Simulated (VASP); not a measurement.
# HfB (P-1) in VASP: notebook

HfB is run at these levels: BLYP, PBE; tasks: single point.

All numbers are computed with VASP 6.6.1; they aren't measurements. Logs are shortened: lines on timing, memory, paths and dates and some standing lists are left out, and cuts for length are marked.

**1. The cell of the first run**

The typed cell holds 2 atoms: a = 3.381 Å, b = 3.154 Å, c = 3.213 Å, α = 61.42°, β = 63.25°, γ = 64.02°.

**2. Single point, BLYP**

Input file INCAR:

```
SYSTEM = HfB
PREC = Accurate
ENCUT = 500
EDIFF = 1E-6
ISMEAR = 0
SIGMA = 0.1
LREAL = .FALSE.
LASPH = .TRUE.
NELM = 120
ALGO = Normal
ISIF = 2
LWAVE = .FALSE.
LCHARG = .TRUE.
GGA = B5
ALDAX = 1.0
AGGAX = 1.0
AGGAC = 1.0
ALDAC = 0.0
LELF = .TRUE.
LVHAR = .TRUE.
NBANDS = 14
GGA_COMPAT = .FALSE.
```

Input file KPOINTS:

```
Automatic mesh
0
G
  2 2 2
  0 0 0
```

Input file POSCAR:

```
HfB
1.0
   -0.1972685812      2.4099278694      2.3628527914
    2.2484001702     -0.0462373029      2.2118215132
    2.2659846433      2.2764810644     -0.0638217761
Hf B
1 1
Direct
    0.5000000000      0.5000000000      0.5000000000
    0.0000000000      0.0000000000      0.0000000000
```

Potentials or basis: VASP PAW PBE potentials, release 64 (Hf_pv, B).

Run with:

```console
$ cat potpaw_PBE.64/Hf_pv/POTCAR potpaw_PBE.64/B/POTCAR > POTCAR
$ mpirun -np 1 vasp_std > vasp.out
```

OUTCAR:

```text
SYSTEM = HfB
   PREC = Accurate
   ENCUT = 500
   EDIFF = 1E-6
   ISMEAR = 0
   LREAL = .FALSE.
   LASPH = .TRUE.
   NELM = 120
   ISIF = 2
   GGA = B5

 ion  position               nearest neighbor table
   1  0.500  0.500  0.500-   2 2.32   2 2.32   2 2.36   2 2.36   2 2.37   2 2.37
   2  0.000  0.000  0.000-   1 2.32   1 2.32   1 2.36   1 2.36   1 2.37   1 2.37

  LATTYP: Found a triclinic cell.
 ALAT       =     5.6149406453
 B/A-ratio  =     0.5721611465
 C/A-ratio  =     0.6178902134
 COS(alpha) =     0.0035821369
 COS(beta)  =     0.3489849544
 COS(gamma) =     0.8431511349

  Lattice vectors:

 A1 = (   2.0687160621,   4.6864089338,   2.2990310153)
 A2 = (   2.2659846433,   2.2764810644,  -0.0638217761)
 A3 = (  -2.4456687514,   2.4561651723,   0.1510312782)

Analysis of symmetry for initial positions (statically):
=====================================================================
 Subroutine PRICEL returns:
 Original cell was already a primitive cell.

 Routine SETGRP: Setting up the symmetry group for a
 triclinic supercell.

 Subroutine GETGRP returns: Found  2 space group operations
 (whereof  2 operations were pure point group operations)
 out of a pool of  2 trial point group operations.

The static configuration has the point symmetry S_2 .

Analysis of symmetry for dynamics (positions and initial velocities):
=====================================================================
 Subroutine PRICEL returns:
 Original cell was already a primitive cell.

 Routine SETGRP: Setting up the symmetry group for a
 triclinic supercell.

 Subroutine GETGRP returns: Found  2 space group operations
 (whereof  2 operations were pure point group operations)
 out of a pool of  2 trial point group operations.

The dynamic configuration has the point symmetry S_2 .

 Subroutine INISYM returns: Found  2 space group operations
 (whereof  2 operations are pure point group operations),
 and found     1 'primitive' translations

----------------------------------------------------------------------------------------

                                     Primitive cell

  volume of cell :      25.7586

  direct lattice vectors                    reciprocal lattice vectors
    -0.197268581  2.409927869  2.362852791    -0.195360372  0.200144460  0.202775148
     2.248400170 -0.046237303  2.211821513     0.214793717 -0.207371068  0.229435100
     2.265984643  2.276481064 -0.063821776     0.211175000  0.223185695 -0.210001755

  length of vectors
     3.380789929  3.154297960  3.212650877     0.345458016  0.376536274  0.372165920

  position of ions in fractional coordinates (direct lattice)
     0.500000000  0.500000000  0.500000000
     0.000000000  0.000000000  0.000000000

  ion indices of the primitive-cell ions
   primitive index   ion index
                 1           1
                 2           2

----------------------------------------------------------------------------------------

 KPOINTS: Automatic mesh

Automatic generation of k-mesh.
 Grid dimensions read from file:
 generate k-points for:    2    2    2

 Generating k-lattice:

  Cartesian coordinates                     Fractional coordinates (reciprocal lattice)
    -0.097680186  0.100072230  0.101387574     0.500000000  0.000000000  0.000000000
     0.107396859 -0.103685534  0.114717550     0.000000000  0.500000000  0.000000000
     0.105587500  0.111592848 -0.105000878     0.000000000  0.000000000  0.500000000

  Length of vectors
     0.172729008  0.188268137  0.186082960

  Shift w.r.t. Gamma in fractional coordinates (k-lattice)
     0.000000000  0.000000000  0.000000000

 Subroutine IBZKPT returns following result:
 ===========================================

 Found      8 irreducible k-points:

 Following reciprocal coordinates:
            Coordinates               Weight
  0.000000  0.000000  0.000000      1.000000
  0.500000 -0.000000 -0.000000      1.000000
  0.000000  0.500000  0.000000      1.000000
  0.500000  0.500000  0.000000      1.000000
  0.000000  0.000000  0.500000      1.000000
  0.500000  0.000000  0.500000      1.000000
  0.000000  0.500000  0.500000      1.000000
  0.500000  0.500000  0.500000      1.000000
   k-points           NKPTS =      8   k-points in BZ     NKDIM =      8   number of bands    NBANDS=     14
   number of dos      NEDOS =    301   number of ions     NIONS =      2
   total plane-waves  NPLWV =  16128
   dimension x,y,z NGX =    28 NGY =   24 NGZ =   24
   dimension x,y,z NGXF=    56 NGYF=   48 NGZF=   48
   ions per type =               1   1
   NGX,Y,Z   is equivalent  to a cutoff of  13.77, 12.65, 12.42 a.u.
   NGXF,Y,Z  is equivalent  to a cutoff of  27.54, 25.30, 24.84 a.u.
 SYSTEM =  HfB
   PREC   = accura    normal or accurate (medium, high low for compatibility)
   ISTART =      0    job   : 0-new  1-cont  2-samecut
   ICHARG =      2    charge: 1-file 2-atom 10-const
   ISPIN  =      1    spin polarized calculation?
   LNONCOLLINEAR =      F non collinear calculations
   LSORBIT =      F    spin-orbit coupling
   LASPH  =      T    aspherical Exc in radial PAW
   ENCUT  =  500.0 eV  36.75 Ry    6.06 a.u.   6.16  5.75  5.86*2*pi/ulx,y,z
   NELM   =    120;   NELMIN=  2; NELMDL= -5     # of ELM steps
   EDIFF  = 0.1E-05   stopping-criterion for ELM
   LREAL  =      F    real-space projection
   EDIFFG = 0.1E-04   stopping-criterion for IOM
   NSW    =      0    number of steps for IOM
   IBRION =     -1    ionic relax: 0-MD 1-quasi-New 2-CG
   NFREE  =      0    steps in history (QN), initial steepest desc. (CG)
   ISIF   =      2    stress and relaxation
   ISYM   =      2    0-nonsym 1-usesym 2-fastsym
   POTIM  = 0.5000    time-step for ionic-motion
   TEBEG  =    0.0;   TEEND  =   0.0 temperature during run
   PSTRESS=    0.0 pullay stress
   NELECT =      13.0000    total number of electrons
   NUPDOWN=      -1.0000    fix difference up-down
   EMIN   =  10.00;   EMAX   =-10.00  energy-range for DOS
   EFERMI =   0.00;   METHOD = LEGACY
   ISMEAR =     0;   SIGMA  =   0.10  broadening in eV -4-tet -1-fermi 0-gaus
   EFERMI_NEDOS =   21; number of points for ismear=-14 and -15
   IALGO  =     38    algorithm
   IMIX   =      4    mixing-type and parameters
     AMIX     =   0.40;   BMIX     =  1.00
     AMIX_MAG =   1.60;   BMIX_MAG =  1.00
  volume/ion in A,a.u.               =      12.88        86.91
  Fermi-wavevector in a.u.,A,eV,Ry     =   1.303412  2.463091 23.114692  1.698882
  Thomas-Fermi vector in A             =   2.434415
   LORBIT       =      0    0 simple, 1 ext, 2 COOP (PROOUT), +10 PAW based schemes
   GGA     = B5    functional components
   LHFCALC =     F    Hartree Fock is set to
   AEXX    =    0.0000 exact exchange contribution
   IVDW    =     0    specifies the selected vdW correction
   LEPSILON=     F    determine dielectric tensor
   LRPA    =     F    only Hartree local field effects (RPA)
 non-spin polarized calculation
 Gauss-broadening in eV      SIGMA  =   0.10
  energy-cutoff  :      500.00
  volume of cell :       25.76
 maximum number of plane-waves:       666
 NGX is ok and might be reduce to    28
   NGX = 13   NGY = 11   NGZ = 11

 number of electron      13.0000000 magnetization

 Free energy of the ion-electron system (eV)
  ---------------------------------------------------
  ext. energy  EPLUGINS =         0.00000000
  ---------------------------------------------------
  free energy    TOTEN  =       -15.18789270 eV

  energy without entropy =      -15.17446956  energy(sigma->0) =      -15.18118113

 E-fermi :   7.0215     XC(G=0): -11.4477

 val. band max:        6.9992879343   @ k =   0.5000   0.5000   0.0000
 cond. band min:       7.0438015145   @ k =   0.5000   0.0000   0.5000
 fundamental gap:      0.0445135802
 Fermi energy:         7.0215446457

 k-point     1 :       0.0000    0.0000    0.0000
  band No.  band energies     occupation
      1     -23.1163      2.00000
      2     -23.0675      2.00000
      3     -23.0166      2.00000
      4      -3.9881      2.00000
      5       6.5814      2.00000
      6       7.6154      0.00000
      7       8.2347      0.00000
      8       8.3885      0.00000
      9       9.1678      0.00000
     10       9.4699      0.00000
     11       9.4705      0.00000
     12       9.6860      0.00000
     13      17.5241      0.00000
     14      17.8394      0.00000

 k-point     2 :       0.5000   -0.0000   -0.0000
  band No.  band energies     occupation
      1     -23.6113      2.00000
      2     -23.1031      2.00000
      3     -23.0531      2.00000
      4       0.4196      2.00000
      5       0.5627      2.00000
      6       4.4334      2.00000
      7       4.8840      2.00000
      8      10.8342      0.00000
      9      11.2428      0.00000
     10      12.0782      0.00000
     11      14.5994      0.00000
     12      17.9348      0.00000
     13      18.4182      0.00000
     14      19.5094      0.00000

 k-point     3 :       0.0000    0.5000    0.0000
  band No.  band energies     occupation
      1     -23.7561      2.00000
      2     -23.1733      2.00000
      3     -23.1221      2.00000
      4       0.6507      2.00000
      5       1.2448      2.00000
      6       3.3450      2.00000
      7       4.4586      2.00000
      8      10.2305      0.00000
      9      12.1526      0.00000
     10      13.5146      0.00000
     11      13.7774      0.00000
     12      18.2568      0.00000
     13      18.5567      0.00000
     14      19.5774      0.00000

 k-point     4 :       0.5000    0.5000    0.0000
  band No.  band energies     occupation
      1     -23.6902      2.00000
      2     -23.3155      2.00000
      3     -23.2690      2.00000
      4      -1.2757      2.00000
      5       4.4806      2.00000
      6       4.5555      2.00000
      7       6.9993      1.24705
      8       7.8726      0.00000
      9      11.1356      0.00000
     10      12.4128      0.00000
     11      12.8572      0.00000
     12      14.9565      0.00000
     13      18.1734      0.00000
     14      19.7044      0.00000

 k-point     5 :       0.0000    0.0000    0.5000
  band No.  band energies     occupation
      1     -23.7494      2.00000
      2     -23.1376      2.00000
      3     -23.1137      2.00000
      4       0.6114      2.00000
      5       1.1441      2.00000
      6       3.3676      2.00000
      7       4.6620      2.00000
      8      10.2434      0.00000
      9      12.1777      0.00000
     10      13.2574      0.00000
     11      13.8308      0.00000
     12      18.1670      0.00000
     13      18.7389      0.00000
     14      19.2356      0.00000

 k-point     6 :       0.5000    0.0000    0.5000
  band No.  band energies     occupation
      1     -23.6834      2.00000
      2     -23.3189      2.00000
      3     -23.2076      2.00000
      4      -1.3430      2.00000
      5       4.3209      2.00000
      6       4.5003      2.00000
      7       7.0438      0.75294
      8       8.1494      0.00000
      9      11.1799      0.00000
     10      12.4432      0.00000
     11      12.9285      0.00000
     12      14.6602      0.00000
     13      18.2343      0.00000
     14      19.7048      0.00000

 k-point     7 :       0.0000    0.5000    0.5000
  band No.  band energies     occupation
      1     -23.7087      2.00000
      2     -23.2902      2.00000
      3     -23.2581      2.00000
      4      -1.2884      2.00000
      5       4.3658      2.00000
      6       4.5180      2.00000
      7       7.3601      0.00000
      8       7.7246      0.00000
      9      11.0113      0.00000
     10      12.0977      0.00000
     11      13.0341      0.00000
     12      15.0261      0.00000
     13      18.0931      0.00000
     14      19.7049      0.00000

 k-point     8 :       0.5000    0.5000    0.5000
  band No.  band energies     occupation
      1     -23.7706      2.00000
      2     -23.1896      2.00000
      3     -23.1610      2.00000
      4       0.6942      2.00000
      5       1.4615      2.00000
      6       3.1755      2.00000
      7       4.1204      2.00000
      8      10.7748      0.00000
      9      12.3333      0.00000
     10      13.3988      0.00000
     11      13.4789      0.00000
     12      18.1067      0.00000
     13      18.9916      0.00000
     14      19.6373      0.00000

------------------------ aborting loop because EDIFF is reached ----------------------------------------

  FORCE on cell =-STRESS in cart. coord.  units (eV):
  Direction    XX          YY          ZZ          XY          YZ          ZX
  --------------------------------------------------------------------------------------
  -------------------------------------------------------------------------------------
  Total        4.1005723      2.7613309      3.6866480     -0.6693397      0.2444262      0.1091893
  in kB      255.0539261    171.7536587    229.3079996    -41.6326559     15.2032088      6.7915298
  external PRESSURE =     218.7051948 kB  Pullay stress =       0.0000000 kB

 VOLUME and BASIS-vectors are now :
 -----------------------------------------------------------------------------
  energy-cutoff  :      500.00
  volume of cell :       25.76
      direct lattice vectors                 reciprocal lattice vectors
    -0.197268581  2.409927869  2.362852791    -0.195360372  0.200144460  0.202775148
     2.248400170 -0.046237303  2.211821513     0.214793717 -0.207371068  0.229435100
     2.265984643  2.276481064 -0.063821776     0.211175000  0.223185695 -0.210001755

 POSITION                                       TOTAL-FORCE (eV/Angst)
 -----------------------------------------------------------------------------------
      2.15856      2.32009      2.25543         0.000000     -0.000000     -0.000000
      0.00000      0.00000      0.00000        -0.000000      0.000000      0.000000
 -----------------------------------------------------------------------------------
    total drift:                                0.000000      0.000000      0.000000

  FREE ENERGIE OF THE ION-ELECTRON SYSTEM (eV)
  ---------------------------------------------------
  free  energy   TOTEN  =       -15.1878927031 eV

  energy  without entropy=      -15.1744695648  energy(sigma->0) =      -15.18118113
```

Wall time 14 s (1 thread of Intel Xeon Platinum 8375C at 2.90GHz (Ice Lake), shared host); peak memory 0.13 GiB.

Results:

```yaml
Free_energy: -15.1879 eV
Pressure: 21.9 GPa
```

Stress tensor (GPa, compression positive):
```
25.51 -4.16  0.68
-4.16 17.18  1.52
 0.68  1.52 22.93
```

Levels at points of the mesh, in eV from the Fermi level:
| k point | band 3 | band 4 | band 5 | band 6 | band 7 | band 8 | band 9 | band 10 | band 11 | band 12 |
| --- | --- | --- | --- | --- | --- | --- | --- | --- | --- | --- |
| (0.00, 0.00, 0.00) | -30.04 | -11.01 | -0.44 | 0.59 | 1.21 | 1.37 | 2.15 | 2.45 | 2.45 | 2.66 |
| (0.50, 0.00, 0.00) | -30.07 | -6.60 | -6.46 | -2.59 | -2.14 | 3.81 | 4.22 | 5.06 | 7.58 | 10.91 |
| (0.00, 0.50, 0.00) | -30.14 | -6.37 | -5.78 | -3.68 | -2.56 | 3.21 | 5.13 | 6.49 | 6.76 | 11.24 |
| (0.50, 0.50, 0.00) | -30.29 | -8.30 | -2.54 | -2.47 | -0.02 | 0.85 | 4.11 | 5.39 | 5.84 | 7.93 |
| (0.00, 0.00, 0.50) | -30.14 | -6.41 | -5.88 | -3.65 | -2.36 | 3.22 | 5.16 | 6.24 | 6.81 | 11.15 |
| (0.50, 0.00, 0.50) | -30.23 | -8.36 | -2.70 | -2.52 | 0.02 | 1.13 | 4.16 | 5.42 | 5.91 | 7.64 |
| (0.00, 0.50, 0.50) | -30.28 | -8.31 | -2.66 | -2.50 | 0.34 | 0.70 | 3.99 | 5.08 | 6.01 | 8.00 |
| (0.50, 0.50, 0.50) | -30.18 | -6.33 | -5.56 | -3.85 | -2.90 | 3.75 | 5.31 | 6.38 | 6.46 | 11.09 |

Caveat: the k points lie up to 1.18 Å⁻¹ apart; the PAW data sets were made with another functional, which shifts forces and pressure a little; spin-orbit coupling is left out, which moves the levels of the heavy elements.

**3. Single point, PBE**

This run uses another cell than the first one, of 12.24 Å³/atom, 0.951 times its volume.

Input file INCAR:

```
SYSTEM = HfB
PREC = Accurate
ENCUT = 500
EDIFF = 1E-6
ISMEAR = 0
SIGMA = 0.1
LREAL = .FALSE.
LASPH = .TRUE.
NELM = 120
ALGO = Normal
ISIF = 2
LWAVE = .FALSE.
LCHARG = .FALSE.
GGA = PE
NBANDS = 14
GGA_COMPAT = .FALSE.
```

Input file KPOINTS:

```
Automatic mesh
0
G
  3 7 1
  0 0 0
```

Input file POSCAR:

```
HfB
1.0
    0.0295706309      2.3188850344      2.2228409524
    2.2457085000      0.0243813135      2.2280302697
    2.3563106717      2.4346765235     -0.0862208582
Hf B
1 1
Direct
    0.5000000000      0.5000000000      0.5000000000
    0.0000000000      0.0000000000      0.0000000000
```

Potentials or basis: VASP PAW PBE potentials, release 64 (Hf_pv, B).

Run with:

```console
$ cat potpaw_PBE.64/Hf_pv/POTCAR potpaw_PBE.64/B/POTCAR > POTCAR
$ mpirun -np 1 vasp_std > vasp.out
```

It took 6.8 s on 1 thread of Intel Xeon Platinum 8375C at 2.90GHz (Ice Lake), shared host; peak memory 0.14 GiB.

It converged, with:

| Quantity | Value |
| --- | --- |
| Free energy | -16.6988 eV |
| Pressure | 30.2 GPa |

Stress tensor (GPa, compression positive):
```
24.14 23.87  7.08
23.87  7.19  3.16
 7.08  3.16 59.19
```

Levels at points of the mesh, in eV from the Fermi level:
```tsv
k point	band 3	band 4	band 5	band 6	band 7	band 8	band 9	band 10	band 11	band 12
(0.00, 0.00, 0.00)	-28.91	-10.48	0.64	1.58	1.74	2.58	3.26	3.26	3.47	3.77
```

Caveat: the k points lie up to 2.26 Å⁻¹ apart; spin-orbit coupling is left out, which moves the levels of the heavy elements.
